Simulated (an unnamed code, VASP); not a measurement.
# Two plane-wave programs on Cs2AgBiBr6

Contents of INCAR:

```
  PREC = Accurate
  ENCUT = 520
  EDIFF = 1E-7
  ISMEAR = -1
  SIGMA = 0.02
  LREAL = False
  LASPH = True
  NELM = 60
  ALGO = Normal
  ISIF = 2
  LWAVE = False
  LCHARG = False
  GGA = PE
  IBRION = 2
  NSW = 80
  EDIFFG = -0.02
  KPAR = 2
```

Contents of KPOINTS:

```
Automatic mesh
0
Gamma
  5 5 5
```

File POSCAR:

```
Cs2AgBiBr6
1.0
    0.0000000000      5.6161000000      5.6161000000
    5.6161000000      0.0000000000      5.6161000000
    5.6161000000      5.6161000000      0.0000000000
Cs Ag Bi Br
2 1 1 6
Direct
    0.2500000000      0.2500000000      0.2500000000
    0.7500000000      0.7500000000      0.7500000000
    0.5000000000      0.5000000000      0.5000000000
    0.0000000000      0.0000000000      0.0000000000
    0.2505500000      0.7494500000      0.2505500000
    0.2505500000      0.7494500000      0.7494500000
    0.7494500000      0.2505500000      0.7494500000
    0.7494500000      0.2505500000      0.2505500000
    0.2505500000      0.2505500000      0.7494500000
    0.7494500000      0.7494500000      0.2505500000
```

Input for the unnamed code:

```yaml
crystal:
  lattice:
    - [0.0, 5.6161, 5.6161]
    - [5.6161, 0.0, 5.6161]
    - [5.6161, 5.6161, 0.0]
  atoms:
    - { symbol: Cs, position: [0.25, 0.25, 0.25] }
    - { symbol: Cs, position: [0.75, 0.75, 0.75] }
    - { symbol: Ag, position: [0.5, 0.5, 0.5] }
    - { symbol: Bi, position: [0.0, 0.0, 0.0] }
    - { symbol: Br, position: [0.25055, 0.74945, 0.25055] }
    - { symbol: Br, position: [0.25055, 0.74945, 0.74945] }
    - { symbol: Br, position: [0.74945, 0.25055, 0.74945] }
    - { symbol: Br, position: [0.74945, 0.25055, 0.25055] }
    - { symbol: Br, position: [0.25055, 0.25055, 0.74945] }
    - { symbol: Br, position: [0.74945, 0.74945, 0.25055] }
kpoints:
  mp_grid: { grid: [5, 5, 5] }
scf:
  occupations: { method: fermi_dirac, width: 0.02 }
hamiltonian:
  xc: pbe
  pseudopotentials: { kind: paw }
output:
  forces: true
  stress: true
  populations: true
  efg:
    quadrupole_moments_barn: { Cs: -0.00343, Bi: -0.516, Br: 0.2579 }
    contact_densities: true
relax:
  f_tol: 0.02
  max_steps: 60
```

Alike in both runs: task relaxation of the atoms; functional PBE; k mesh 5 × 5 × 5; occupations fermi-dirac, width 0.02 eV; no spin polarisation.

|  | VASP | unnamed code |
| --- | --- | --- |
| version | VASP 6.6.1 | unnamed code |
| potentials or method | VASP PAW PBE potentials, release 64 (Cs_sv, Ag, Bi_d, Br) | plane-wave PAW, scalar-relativistic |
| plane-wave cutoff (eV) | 520 | 420 |
| valence electrons in the cell | 86 | 94 |

```csv
,VASP,unnamed code,unnamed code less VASP
"gap on the k mesh at the Fermi level, each at its own relaxed structure (eV)",1.45,1.45,-0.005
```

VASP's potentials hold 86 valence electrons a cell and the unnamed code's 94, so a difference there can come from the potentials and not from the codes. The unnamed code's warnings: stress scf threshold loose.

Spin-orbit coupling is off throughout.

Cost of the runs:

- unnamed code: 81 s of wall time on 1 thread of an Arm Neoverse N1, started by `dft run input.yaml --threads 1 --pin off --max-ram 3072MiB --backend cpu --events-out ev --progress --plain --runs-dir out`.

Each run was timed once on a shared host, so it is rough. The unnamed code's time covers its whole relaxation, of 4 steps. The unnamed code was a development build.
